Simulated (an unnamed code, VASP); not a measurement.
## NaMg2Si2 in VASP and in the unnamed code

File INCAR:

```
  PREC = Accurate
  ENCUT = 970
  EDIFF = 1E-7
  ISMEAR = 0
  SIGMA = 0.1
  LREAL = False
  LASPH = True
  NELM = 120
  ALGO = Normal
  ISIF = 3
  LWAVE = False
  LCHARG = False
  GGA = PE
  IBRION = 2
  NSW = 90
  EDIFFG = -0.04
  GGA_COMPAT = False
  NELMIN = 4
```

File KPOINTS:

```
regular mesh
0
Gamma
  6 6 4
```

Contents of POSCAR:

```
NaMg2Si2
1.0
    4.8184381900      0.0000000000      0.0000000000
   -2.4092191000      4.1728898800      0.0000000000
    0.0000000000      0.0000000000      4.5525902200
Na Mg Si
1 2 2
Direct
    0.0000000000      0.0000000000      0.5000000000
    0.3333333300      0.6666666700      0.5000000000
    0.6666666700      0.3333333300      0.5000000000
    0.3333333300      0.6666666700      0.0000000000
    0.6666666700      0.3333333300      0.0000000000
```

Input for the unnamed code:

```yaml
crystal:
  lattice:
    - [4.81843819, 0.0, 0.0]
    - [-2.4092191, 4.17288988, 0.0]
    - [0.0, 0.0, 4.55259022]
  atoms:
    - { symbol: Na, position: [0.0, 0.0, 0.5] }
    - { symbol: Mg, position: [0.33333333, 0.66666667, 0.5] }
    - { symbol: Mg, position: [0.66666667, 0.33333333, 0.5] }
    - { symbol: Si, position: [0.33333333, 0.66666667, 0.0] }
    - { symbol: Si, position: [0.66666667, 0.33333333, 0.0] }
basis:
  ecutwfc: 420
kpoints:
  mp_grid: { grid: [6, 6, 4] }
hamiltonian:
  xc: pbe
scf:
  occupations: { method: gaussian, width: 0.1 }
  lower_state_search: "off"
output:
  forces: true
  stress: true
  eigenvalues: true
relax:
  adjacent_minimum: "off"
  f_tol: 0.04
  max_steps: 70
  cell: { stress_tol: 0.4 }
```

Alike in both runs: task relaxation of cell and atoms; functional PBE; k mesh 6 × 6 × 4; occupations gaussian, width 0.1 eV; no spin polarisation.

```csv
,VASP,unnamed code
version,VASP 6.6.1,unnamed code
potentials or method,"VASP PAW PBE potentials, release 64 (Na_sv, Mg_sv, Si), cutoff 970 eV","scalar-relativistic, plane waves, PAW"
valence electrons in the cell,37,37
```

The unnamed code gave:

| Quantity | Value |
| --- | --- |
| gap on the k mesh at the Fermi level, each at its own relaxed structure (eV) | none |
| relaxed volume (Å³/atom) | 25.60 |
| relaxed cell length with the largest relative difference (Å) | 5.357 |

Task: What did VASP give for the same quantities?

Result: gap on the k mesh at the Fermi level, each at its own relaxed structure (eV): none; relaxed volume (Å³/atom): 25.74; relaxed cell length with the largest relative difference (Å): 5.376.

A gap of «none» marks a metal or a gap that the smearing closes.

Noted on VASP's run: the volume moved by over 15 %.

Time and hardware:

- unnamed code: 19 s of wall time on 1 thread of an Arm Neoverse V1, started by `dft run input.yaml --threads 1 --pin off --max-ram 2560MiB --backend cpu --events-out ev --progress --plain --runs-dir out`.

Each run was timed once on a shared host, so it is rough. The unnamed code's time covers its whole relaxation, of 6 steps. The unnamed code was a development build.
